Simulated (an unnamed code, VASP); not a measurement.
**One calculation of CoSi, two programs**

```
Co Si
1.0
     4.43079    0.00000    0.00000
     0.00000    4.43079    0.00000
     0.00000    0.00000    4.43079
Co Si
4 4
Cartesian
  0.6426 0.6426 0.6426
  1.5728 3.7882 2.8580
  2.8580 1.5728 3.7882
  3.7882 2.8580 1.5728
  3.7359 3.7359 3.7359
  2.9103 0.6949 1.5205
  1.5205 2.9103 0.6949
  0.6949 1.5205 2.9103
```

Alike in both runs: task relaxation of cell and atoms; functional PBE; k mesh 8 × 8 × 8; occupations gaussian, width 0.05 eV; no spin polarisation.

```csv
,VASP,unnamed code
version,VASP 6.6.1,unnamed code
potentials or method,"VASP PAW PBE potentials, release 64 (Co, Si)","scalar-relativistic, plane waves, PAW"
plane-wave cutoff (eV),600,420
valence electrons in the cell,52,84
```

VASP gave:

- gap on the k mesh at the Fermi level, each at its own relaxed structure (eV): none
- relaxed volume (Å³/atom): 10.86
- relaxed length of the cell vector where the two differ most in proportion (Å): 4.430

**Question.** Estimate the unnamed code's values.

**Answer.** gap on the k mesh at the Fermi level, each at its own relaxed structure (eV): none; relaxed volume (Å³/atom): 10.87; relaxed length of the cell vector where the two differ most in proportion (Å): 4.431.

A gap of «none» marks a metal or a gap that the smearing closes. VASP's potentials hold 52 valence electrons a cell and the unnamed code's 84, so a difference there can come from the potentials and not from the codes.

Cost of the runs:

- unnamed code: 14 s of wall time on 2 threads of an Intel Xeon Platinum 8488C (Sapphire Rapids), started by `dft run input.yaml --threads 2 --pin off --max-ram 5120MiB --backend cpu --events-out ev --progress --plain --runs-dir out`.

Each time is that of a single run on a host shared with other jobs, which can slow it. The unnamed code's time covers its whole relaxation, of 2 steps. The unnamed code was a development build.
